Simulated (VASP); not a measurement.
The system is NaTlS2.

```
Na Tl S
1.0
     2.10962    1.21799    7.81056
    -2.10962    1.21799    7.81056
     0.00000   -2.43598    7.81056
Na Tl S
1 1 2
Direct
  0.00521 0.00521 0.00521
  0.48792 0.48792 0.48792
  0.38528 0.38528 0.38528
  0.87158 0.87158 0.87158
```

This cell differs from its parent crystal: uniaxial z strain +6.0%.

Base run:

- Program: VASP 6.6.1
- Functional: r2SCAN
- Potentials or basis: VASP PAW PBE potentials, release 64 (Na_pv, Tl_d, S)
- Cutoff: 520 eV
- k mesh: 8 × 8 × 8
- Occupations: fermi-dirac, width 0.02 eV
- Spin: no spin polarisation

Its results: band gap on the k mesh zero (filled and empty bands touch); pressure -1.4 GPa; largest force 0.050 eV/Å.

**Question.** The run is repeated on the same cell with these changes: functional from r2SCAN to PBE. What comes out?

**Answer.** Band gap on the k mesh zero (filled and empty bands touch); pressure -0.1 GPa; largest force 0.188 eV/Å.

Caveats: spin-orbit coupling is left out, which moves the levels of the heavy elements; the PAW data sets were made with another functional, which shifts forces and pressure a little (at least some runs).

Wall-clock times with 4 atoms in the input: PBE single point, 9.4 min; r2SCAN single point, 62 min. They ran on one MPI rank of Intel Xeon Platinum 8259CL (Skylake/Cascade Lake). Launch command: `mpirun -np 1 vasp_std > vasp.out`. This isn't a like-for-like benchmark. The hosts were shared, so the times are rough.
